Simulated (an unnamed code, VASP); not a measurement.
MgSe in VASP and in the unnamed code

The input INCAR:

```
ALGO = Normal ; EDIFF = 1E-6
ENCUT = 600 ; GGA = PS
GGA_COMPAT = False ; ISIF = 2
ISMEAR = 0 ; LASPH = True
LCHARG = False ; LREAL = False
LWAVE = False ; NBANDS = 11
NELM = 120 ; PREC = Accurate
SIGMA = 0.05
```

KPOINTS

```
k-points
0
Gamma
  8 8 8
```

Contents of POSCAR:

```
MgSe
1.0
    0.0000000000      2.8617750000      2.5892250000
    2.8617750000      0.0000000000      2.5892250000
    2.8617750000      2.8617750000      0.0000000000
Mg Se
1 1
Direct
    0.0000000000      0.0000000000      0.0000000000
    0.5000000000      0.5000000000      0.5000000000
```

Input for the unnamed code:

```yaml
crystal:
  lattice:
    - [0.0, 2.861775, 2.589225]
    - [2.861775, 0.0, 2.589225]
    - [2.861775, 2.861775, 0.0]
  atoms:
    - { symbol: Mg, position: [0.0, 0.0, 0.0] }
    - { symbol: Se, position: [0.5, 0.5, 0.5] }
basis:
  ecutwfc: 420
kpoints:
  mp_grid: { grid: [8, 8, 8] }
hamiltonian:
  xc: pbesol
scf:
  occupations: { method: gaussian, width: 0.05 }
output:
  forces: true
  stress: true
  eigenvalues: true
```

Change from the starting cell: strain +0.050 along x and y, -0.050 along z, atoms carried along.

Alike in both runs: task single point; functional PBEsol; k mesh 8 × 8 × 8; occupations gaussian, width 0.05 eV; no spin polarisation.

|  | VASP | unnamed code |
| --- | --- | --- |
| version | VASP 6.6.1 | unnamed code |
| potentials or method | VASP PAW PBE potentials, release 64 (Mg, Se), cutoff 600 eV | scalar-relativistic, plane waves, PAW |
| valence electrons in the cell | 8 | 26 |

```tsv
	VASP	unnamed code	unnamed code less VASP
gap on the k mesh at the Fermi level (eV)	1.37	1.38	+0.015
least direct gap on the mesh (eV)	2.06	2.06	+0.001
pressure (GPa)	-1.6	-1.5	+0.06
traceless stress, the component that is largest in VASP (GPa)	5.75	5.74	-0.011
```

VASP's potentials were made for PBE, not for PBEsol. VASP's potentials hold 8 valence electrons a cell and the unnamed code's 26, so a difference there can come from the potentials and not from the codes.

How long it took:

- unnamed code: 1.7 s of wall time on 1 thread (processor not recorded), started by `dft run input.yaml --threads 1 --pin off --max-ram 1228MiB --backend cpu --events-out ev --progress --plain --runs-dir out`.

Each time is that of a single run on a host shared with other jobs, which can slow it. A time includes anything else that the run computed. The unnamed code was a development build.
